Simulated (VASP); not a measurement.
# HoO3 (P4/mmm) in VASP: relaxation of cell and atoms with PBE

Aim: the relaxation of cell and atoms of HoO3 with PBE.

All numbers are computed with VASP 6.6.1; they aren't measurements. Logs are shortened: lines on timing, memory, paths and dates and some standing lists are left out, and cuts for length are marked.

## (1) The cell of the first run

It takes space group P4/mmm (No. 123, tetragonal). The conventional cell has a = 3.410 Å, b = 3.410 Å, c = 4.223 Å, α = 90.00°, β = 90.00°, γ = 90.00°. Ho (site symmetry 4/mmm) has 6 O at 2.11 to 2.41 Å within 2.8 Å. O (site symmetry 4/mmm) has 6 O at 2.11 to 2.41 Å within 2.8 Å. O (site symmetry 4/mmm) has 2 Ho at 2.11 Å and 4 O at 2.41 Å within 2.8 Å. O (site symmetry 4/mmm) has 2 O at 2.11 Å and 4 Ho at 2.41 Å within 2.8 Å.

The cell was generated, and may not be a known phase.

## (2) Relaxation of cell and atoms, PBE

INCAR

```
SYSTEM = HoO3
PREC = Accurate
ENCUT = 600
EDIFF = 1E-7
ISMEAR = 0
SIGMA = 0.1
LREAL = .False.
LASPH = .True.
NELM = 200
ALGO = Normal
ISIF = 3
LWAVE = .False.
LCHARG = .False.
GGA = PE
IBRION = 2
NSW = 100
EDIFFG = -0.01
GGA_COMPAT = .False.
NELMIN = 4
LMAXMIX = 6
```

KPOINTS

```
Automatic mesh
0
Gamma
  14 14 12
  0 0 0
```

POSCAR

```
HoO3
1.0
    3.4096256922      0.0000000000      0.0000000000
    0.0000000000      3.4096256922      0.0000000000
    0.0000000000      0.0000000000      4.2230392838
Ho O
1 3
Direct
    0.0000000000      0.0000000000      0.5000000000
    0.5000000000      0.5000000000      0.0000000000
    0.0000000000      0.0000000000      0.0000000000
    0.5000000000      0.5000000000      0.5000000000
```

Potentials or basis: VASP PAW PBE potentials, release 64 (Ho_3, O), 4f in core.

Started as:

```sh
> cat potpaw_PBE.64/Ho_3/POTCAR potpaw_PBE.64/O/POTCAR > POTCAR
> mpirun -np 1 vasp_std > vasp.out
```

OUTCAR:

```text
SYSTEM = HoO3
   PREC = Accurate
   ENCUT = 600
   EDIFF = 1E-7
   ISMEAR = 0
   LREAL = .False.
   LASPH = .True.
   NELM = 200
   ISIF = 3
   GGA = PE
   IBRION = 2
   NSW = 100
   EDIFFG = -0.01
   NELMIN = 4

 ion  position               nearest neighbor table
   1  0.000  0.000  0.500-   3 2.11   3 2.11   4 2.41   4 2.41   4 2.41   4 2.41
   2  0.500  0.500  0.000-
   3  0.000  0.000  0.000-   1 2.11   1 2.11
   4  0.500  0.500  0.500-   1 2.41   1 2.41   1 2.41   1 2.41

  LATTYP: Found a simple tetragonal cell.
 ALAT       =     3.4096256922
 C/A-ratio  =     1.2385638968

  Lattice vectors:

 A1 = (   3.4096256922,   0.0000000000,   0.0000000000)
 A2 = (   0.0000000000,   3.4096256922,   0.0000000000)
 A3 = (   0.0000000000,   0.0000000000,   4.2230392838)

Analysis of symmetry for initial positions (statically):
=====================================================================
 Subroutine PRICEL returns:
 Original cell was already a primitive cell.

 Routine SETGRP: Setting up the symmetry group for a
 simple tetragonal supercell.

 Subroutine GETGRP returns: Found 16 space group operations
 (whereof 16 operations were pure point group operations)
 out of a pool of 16 trial point group operations.

The static configuration has the point symmetry D_4h.

Analysis of symmetry for dynamics (positions and initial velocities):
=====================================================================
 Subroutine PRICEL returns:
 Original cell was already a primitive cell.

 Routine SETGRP: Setting up the symmetry group for a
 simple tetragonal supercell.

 Subroutine GETGRP returns: Found 16 space group operations
 (whereof 16 operations were pure point group operations)
 out of a pool of 16 trial point group operations.

The dynamic configuration has the point symmetry D_4h.

 Subroutine INISYM returns: Found 16 space group operations
 (whereof 16 operations are pure point group operations),
 and found     1 'primitive' translations

----------------------------------------------------------------------------------------

                                     Primitive cell

  volume of cell :      49.0951

  direct lattice vectors                    reciprocal lattice vectors
     3.409625692  0.000000000  0.000000000     0.293287325  0.000000000  0.000000000
     0.000000000  3.409625692  0.000000000     0.000000000  0.293287325  0.000000000
[... 99 lines left out ...]
   PSTRESS=    0.0 pullay stress
   NELECT =      27.0000    total number of electrons
   NUPDOWN=      -1.0000    fix difference up-down
   EMIN   =  10.00;   EMAX   =-10.00  energy-range for DOS
   EFERMI =   0.00;   METHOD = LEGACY
   ISMEAR =     0;   SIGMA  =   0.10  broadening in eV -4-tet -1-fermi 0-gaus
   EFERMI_NEDOS =   21; number of points for ismear=-14 and -15
   IALGO  =     38    algorithm
   IMIX   =      4    mixing-type and parameters
     AMIX     =   0.40;   BMIX     =  1.00
     AMIX_MAG =   1.60;   BMIX_MAG =  1.00
  volume/ion in A,a.u.               =      12.27        82.83
  Fermi-wavevector in a.u.,A,eV,Ry     =   1.341271  2.534635 24.476993  1.799008
  Thomas-Fermi vector in A             =   2.469518
   LORBIT       =      0    0 simple, 1 ext, 2 COOP (PROOUT), +10 PAW based schemes
   GGA     = PE    functional components
   LHFCALC =     F    Hartree Fock is set to
   AEXX    =    0.0000 exact exchange contribution
   IVDW    =     0    specifies the selected vdW correction
   LEPSILON=     F    determine dielectric tensor
   LRPA    =     F    only Hartree local field effects (RPA)
 conjugate gradient relaxation of ions
 non-spin polarized calculation
 Gauss-broadening in eV      SIGMA  =   0.10
  energy-cutoff  :      600.00
  volume of cell :       49.10
 maximum number of plane-waves:      1664
 NGX is ok and might be reduce to    28
   NGX = 13   NGY = 13   NGZ = 17

--------------------------------------- Ionic step        1  -------------------------------------------

 number of electron      26.9999992 magnetization

 Free energy of the ion-electron system (eV)
  ---------------------------------------------------
  ext. energy  EPLUGINS =         0.00000000
  ---------------------------------------------------
  free energy    TOTEN  =       -24.36220802 eV

  energy without entropy =      -24.34654345  energy(sigma->0) =      -24.35437573

------------------------ aborting loop because EDIFF is reached ----------------------------------------

  FORCE on cell =-STRESS in cart. coord.  units (eV):
  Direction    XX          YY          ZZ          XY          YZ          ZX
  --------------------------------------------------------------------------------------
  -------------------------------------------------------------------------------------
  Total       -1.3779177     -1.3779177      3.9337271      0.0000000     -0.0000000      0.0000000
  in kB      -44.9671460    -44.9671460    128.3737657      0.0000000     -0.0000000      0.0000000
  external PRESSURE =      12.8131579 kB  Pullay stress =       0.0000000 kB
[... 215 lines left out ...]
--------------------------------------- Ionic step        7  -------------------------------------------

 number of electron      27.0000006 magnetization

 Free energy of the ion-electron system (eV)
  ---------------------------------------------------
  ext. energy  EPLUGINS =         0.00000000
  ---------------------------------------------------
  free energy    TOTEN  =       -24.47477378 eV

  energy without entropy =      -24.46228095  energy(sigma->0) =      -24.46852737

 E-fermi :   2.7131     XC(G=0): -11.0315

 val. band max:        2.7117304093   @ k =   0.1429   0.0000   0.2500
 cond. band min:       2.7146058332   @ k =   0.3571   0.3571   0.5000
 fundamental gap:      0.0028754239
 Fermi energy:         2.7131499313

 k-point     1 :       0.0000    0.0000    0.0000
  band No.  band energies     occupation
      1     -20.2038      2.00000
      2     -20.1189      2.00000
      3     -20.1189      2.00000
      4     -16.3137      2.00000
      5     -14.8561      2.00000
      6     -12.6705      2.00000
[... 457 lines left out ...]
      4     -15.4206      2.00000
      5     -14.3997      2.00000
      6     -13.2709      2.00000
[... 9 lines left out ...]
     16       6.7560      0.00000
     17       7.6797      0.00000

 [... further k-points ...]

------------------------ aborting loop because EDIFF is reached ----------------------------------------

  FORCE on cell =-STRESS in cart. coord.  units (eV):
  Direction    XX          YY          ZZ          XY          YZ          ZX
  --------------------------------------------------------------------------------------
  -------------------------------------------------------------------------------------
  Total       -0.0282549     -0.0282549      0.0393424      0.0000000      0.0000000     -0.0000000
  in kB       -0.9378958     -0.9378958      1.3059368      0.0000000      0.0000000     -0.0000000
  external PRESSURE =      -0.1899516 kB  Pullay stress =       0.0000000 kB
[... 19 lines left out ...]
  FREE ENERGIE OF THE ION-ELECTRON SYSTEM (eV)
  ---------------------------------------------------
  free  energy   TOTEN  =       -24.4747737840 eV

  energy  without entropy=      -24.4622809482  energy(sigma->0) =      -24.46852737

 reached required accuracy - stopping structural energy minimisation
```

OSZICAR:

```text
N       E                     dE             d eps       ncg     rms          rms(c)
DAV:   1     0.241021404976E+03    0.24102E+03   -0.14090E+04  9670   0.175E+03
DAV:   2    -0.240002468890E+01   -0.24342E+03   -0.23923E+03 13161   0.473E+02
DAV:   3    -0.260092305159E+02   -0.23609E+02   -0.22750E+02 14305   0.129E+02
[... 79 lines left out ...]
DAV:   4    -0.244747748442E+02    0.97554E-05   -0.51595E-05 11603   0.448E-02    0.778E-03
DAV:   5    -0.244747742619E+02    0.58230E-06   -0.45772E-06 13671   0.221E-02    0.677E-03
DAV:   6    -0.244747740339E+02    0.22795E-06   -0.55751E-07  8827   0.701E-03    0.399E-03
DAV:   7    -0.244747738315E+02    0.20242E-06   -0.34655E-07  7448   0.451E-03    0.981E-04
DAV:   8    -0.244747737840E+02    0.47487E-07   -0.50462E-08  4429   0.310E-03
   7 F= -.24474774E+02 E0= -.24468527E+02  d E =-.157277E-01
```

It took 8.3 min on 1 thread of Intel Xeon 6975P-C (Granite Rapids), shared host; peak memory 0.39 GiB.

What came out:

```
Free energy                           : -24.4748 eV
Relaxed volume                        : 12.07 Å³/atom
Relaxed cell                          : a = 3.320 Å, b = 3.320 Å, c = 4.379 Å, α = 90.00°, β = 90.00°, γ = 90.00°
Space group after relaxing (to 0.1 Å) : P4/mmm (No. 123)
Energy gained by relaxing             : 28.1 meV/atom
Ionic steps                           : 7
Pressure after relaxing               : 0.0 GPa
Band gap on the k mesh                : zero (an odd number of electrons rules out a gap without spin polarisation)
```

Step by step:
| step | energy change (eV) | largest force (eV/Å) | pressure (GPa) | volume (Å³) |
| --- | --- | --- | --- | --- |
| 1 | 0.0000 | 0.0000 | 1.28 | 49.10 |
| 2 | -0.0931 | 0.0000 | -4.13 | 49.73 |
| 3 | -0.0964 | 0.0000 | -3.60 | 49.64 |
| 4 | -0.0968 | 0.0000 | -3.39 | 49.61 |
| 5 | -0.1118 | 0.0000 | 0.87 | 47.95 |
| 6 | -0.1126 | 0.0000 | 0.08 | 48.24 |
| 7 | -0.1126 | 0.0000 | -0.02 | 48.27 |

Final structure:
```yaml
crystal:
  lattice:
    - [3.32016, 0.00000, 0.00000]
    - [0.00000, 3.32016, 0.00000]
    - [0.00000, 0.00000, 4.37857]
  atoms:
    - { symbol: Ho, position: [0.00000, 0.00000, 0.50000] }
    - { symbol: O, position: [0.50000, 0.50000, 0.00000] }
    - { symbol: O, position: [0.00000, 0.00000, 0.00000] }
    - { symbol: O, position: [0.50000, 0.50000, 0.50000] }
```

Levels at points of the mesh, in eV from the Fermi level:
| k point | band 9 | band 10 | band 11 | band 12 | band 13 | band 14 | band 15 | band 16 | band 17 |
| --- | --- | --- | --- | --- | --- | --- | --- | --- | --- |
| (0.00, 0.00, 0.00) | -3.51 | -2.42 | -2.42 | -1.46 | 0.50 | 0.50 | 0.90 | 1.11 | 4.42 |
| (0.50, 0.00, 0.00) | -4.61 | -1.92 | -1.64 | -1.56 | -1.48 | -1.33 | 1.00 | 4.78 | 5.33 |
| (0.50, 0.50, 0.00) | -4.77 | -2.78 | -2.78 | -1.44 | 0.98 | 0.98 | 1.08 | 3.03 | 3.03 |
| (0.00, 0.00, 0.50) | -3.39 | -2.85 | -2.85 | -2.50 | -1.45 | 0.35 | 0.35 | 1.02 | 4.79 |
| (0.50, 0.00, 0.50) | -4.05 | -3.28 | -2.02 | -1.89 | -1.85 | -1.81 | -1.58 | 5.34 | 6.13 |
| (0.50, 0.50, 0.50) | -3.91 | -3.14 | -3.14 | -2.33 | -1.73 | 0.84 | 0.84 | 5.11 | 5.11 |

Caveat: spin-orbit coupling is left out, which moves the levels of the heavy elements; the 4f electrons are frozen in the core, so they carry no moment and show no levels; an odd number of electrons without spin polarisation forces a metal; a magnetic or distorted state may lie lower; the run has no spin polarisation.
